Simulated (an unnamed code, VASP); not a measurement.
## Si2Br: VASP beside the unnamed code

The input INCAR:

```
PREC = Accurate
ENCUT = 600
EDIFF = 1E-6
ISMEAR = 0
SIGMA = 0.1
LREAL = F
LASPH = T
NELM = 60
ALGO = Normal
ISIF = 3
LWAVE = F
LCHARG = F
GGA = PE
IBRION = 2
NSW = 90
EDIFFG = -0.04
```

The input KPOINTS:

```
regular mesh
0
Gamma
  3 3 4
```

Contents of POSCAR:

```
Si2Br
1.0
    6.1558643735      0.0000000000      0.0000000000
   -3.0779321868      5.3311349297      0.0000000000
    0.0000000000      0.0000000000      6.7723295696
Si Br
6 3
Direct
    0.4150000000      0.2720000000      0.2130000000
    0.7280000000      0.1430000000      0.5463333333
    0.8570000000      0.5850000000      0.8796666667
    0.2720000000      0.4150000000      0.7870000000
    0.1430000000      0.7280000000      0.4536666667
    0.5850000000      0.8570000000      0.1203333333
    0.4650000000      0.0000000000      0.3333333333
    0.0000000000      0.4650000000      0.6666666667
    0.5350000000      0.5350000000      0.0000000000
```

Input for the unnamed code:

```yaml
crystal:
  lattice:
    - [6.1558643735, 0.0, 0.0]
    - [-3.0779321868, 5.3311349297, 0.0]
    - [0.0, 0.0, 6.7723295696]
  atoms:
    - { symbol: Si, position: [0.415, 0.272, 0.213] }
    - { symbol: Si, position: [0.728, 0.143, 0.5463333333] }
    - { symbol: Si, position: [0.857, 0.585, 0.8796666667] }
    - { symbol: Si, position: [0.272, 0.415, 0.787] }
    - { symbol: Si, position: [0.143, 0.728, 0.4536666667] }
    - { symbol: Si, position: [0.585, 0.857, 0.1203333333] }
    - { symbol: Br, position: [0.465, 0.0, 0.3333333333] }
    - { symbol: Br, position: [0.0, 0.465, 0.6666666667] }
    - { symbol: Br, position: [0.535, 0.535, 0.0] }
basis:
  ecutwfc: 420
kpoints:
  mp_grid: { grid: [3, 3, 4] }
hamiltonian:
  xc: pbe
scf:
  occupations: { method: gaussian, width: 0.1 }
  lower_state_search: "off"
output:
  forces: true
  stress: true
  eigenvalues: true
relax:
  adjacent_minimum: "off"
  f_tol: 0.04
  max_steps: 70
  cell: { stress_tol: 0.4 }
```

Alike in both runs: task relaxation of cell and atoms; functional PBE; k mesh 3 × 3 × 4; occupations gaussian, width 0.1 eV; no spin polarisation.

|  | VASP | unnamed code |
| --- | --- | --- |
| version | VASP 6.6.1 | unnamed code |
| potentials or method | VASP PAW PBE potentials, release 64 (Si, Br) | scalar-relativistic, plane waves, PAW |
| plane-wave cutoff (eV) | 600 | 420 |
| valence electrons in the cell | 45 | 45 |

|  | VASP | unnamed code | unnamed code less VASP |
| --- | --- | --- | --- |
| gap on the k mesh at the Fermi level, each at its own relaxed structure (eV) | none | none | - |
| relaxed volume (Å³/atom) | 27.07 | 29.73 | +2.661 |
| relaxed length of the cell vector where the two differ most in proportion (Å) | 4.735 | 5.841 | +1.1059 |

A gap of «none» marks a metal or a gap that the smearing closes. One of these differences is far larger than is usual between the two programs; its cause wasn't traced.

The k mesh is coarse, so the values compare programs but aren't converged.

Time and hardware:

|  | VASP | unnamed code |
| --- | --- | --- |
| wall time | not given | 122 s |
| run on | 1 core | 1 thread |
| processor | Intel Xeon Platinum 8175M (Skylake/Cascade Lake) | Intel Xeon Platinum 8488C (Sapphire Rapids) |
| launch command | `mpirun -np 1 vasp_std > vasp.out` | `dft run input.yaml --threads 1 --pin off --max-ram 2560MiB --backend cpu --events-out ev --progress --plain --runs-dir out` |

Each time is that of a single run on a host shared with other jobs, which can slow it. The unnamed code's time covers its whole relaxation, of 21 steps. The unnamed code was a development build.
